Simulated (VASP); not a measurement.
Ir:

```
Ir
1.0
     0.00000    1.91500    1.91500
     1.91500    0.00000    1.91500
     1.91500    1.91500    0.00000
Ir
1
Direct
  0.00000 0.00000 0.00000
```

```yaml
Program: VASP 6.6.1
Task: relaxation of cell and atoms
Functional: PBE
Potentials_or_basis: VASP PAW PBE potentials, release 64 (Ir)
Cutoff: 500 eV
k_mesh: 8 × 8 × 8
Occupations: gaussian, width 0.1 eV
Spin: no spin polarisation
```

At the start: pressure 14.0 GPa; volume 14.05 Å³/atom.

**Question.** How do energy, volume and symmetry change on relaxing?

**Answer.** Over 4 steps the energy falls by 22.1 meV/atom and the volume is 14.57 Å³/atom (+3.8 %); space group Fm-3m (No. 225, to 0.1 Å) before and after.

Step by step:
| step | energy change (eV) | largest force (eV/Å) | pressure (GPa) | volume (Å³) |
| --- | --- | --- | --- | --- |
| 1 | 0.0000 | 0.0000 | 14.02 | 14.05 |
| 2 | 0.2304 | 0.0000 | -33.01 | 16.69 |
| 3 | -0.0220 | 0.0000 | -0.78 | 14.61 |
| 4 | -0.0221 | 0.0000 | -0.07 | 14.57 |

Final structure:
```
CELL_PARAMETERS angstrom
0.00000 1.93875 1.93875
1.93875 0.00000 1.93875
1.93875 1.93875 0.00000
ATOMIC_POSITIONS crystal
Ir 0.00000 0.00000 0.00000
```

Cost: the PBE cell relaxation behind this took 13 s (wall time) on one MPI rank of Intel Xeon 8481C. Launch command: `mpirun -np 1 vasp_std > vasp.out`. The host was shared with other jobs, which can slow a run.
